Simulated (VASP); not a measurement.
Wanted: the native input for a VASP 6.6.1 run.

* Task: relaxation of cell and atoms
* Functional: PBE
* Potentials or basis: VASP PAW PBE potentials, release 64 (Ni, N)
* Cutoff: 600 eV
* k mesh: 18 × 18 × 18
* Occupations: gaussian, width 0.1 eV
* Spin: no spin polarisation
* Dipole correction: no
* Further INCAR settings: ALGO = Normal; EDIFF = 1e-07; IBRION = 2; EDIFFG = -0.01; NSW = 100; ISIF = 3

The structure of NiN2 lies in POSCAR:

```
NiN2
1.0
    0.0000000000      2.3286430234      2.3286430234
    2.3286430234      0.0000000000      2.3286430234
    2.3286430234      2.3286430234      0.0000000000
Ni N
1 2
Direct
    0.0000000000      0.0000000000      0.0000000000
    0.2500000000      0.2500000000      0.2500000000
    0.7500000000      0.7500000000      0.7500000000
```

The input as run:

INCAR

```
SYSTEM = NiN2
PREC = Accurate ; ENCUT = 600
EDIFF = 1E-7 ; ISMEAR = 0
SIGMA = 0.1 ; LREAL = .False.
LASPH = .True. ; NELM = 120
ALGO = Normal ; ISIF = 3
LWAVE = .False. ; LCHARG = .False.
GGA = PE ; IBRION = 2
NSW = 100 ; EDIFFG = -0.01
GGA_COMPAT = .False. ; NELMIN = 4
```

KPOINTS

```
regular mesh
0
Gamma
  18 18 18
  0 0 0
```

Potentials or basis: VASP PAW PBE potentials, release 64 (Ni, N).

Launch:

```sh
$ cat potpaw_PBE.64/Ni/POTCAR potpaw_PBE.64/N/POTCAR > POTCAR
$ mpirun -np 1 vasp_std > vasp.out
```

Results of the run:

| Property | Result |
| --- | --- |
| Relaxed volume | 8.43 Å³/atom |
| Relaxed cell | a = 3.295 Å, b = 3.295 Å, c = 3.295 Å, α = 60.00°, β = 60.00°, γ = 60.00° |
| Space group after relaxing (to 0.1 Å) | Fm-3m (No. 225) |
| Energy gained by relaxing | 0.0 meV/atom |
| Ionic steps | 3 |
| Pressure after relaxing | 0.0 GPa |
| Band gap on the k mesh | zero (bands 10 and 11 overlap by 0.99 eV) |

Caveat: the run has no spin polarisation.

Run time: 6.5 min on 1 thread of Intel Xeon 8259CL, with other jobs on the host, peak memory 0.23 GiB.
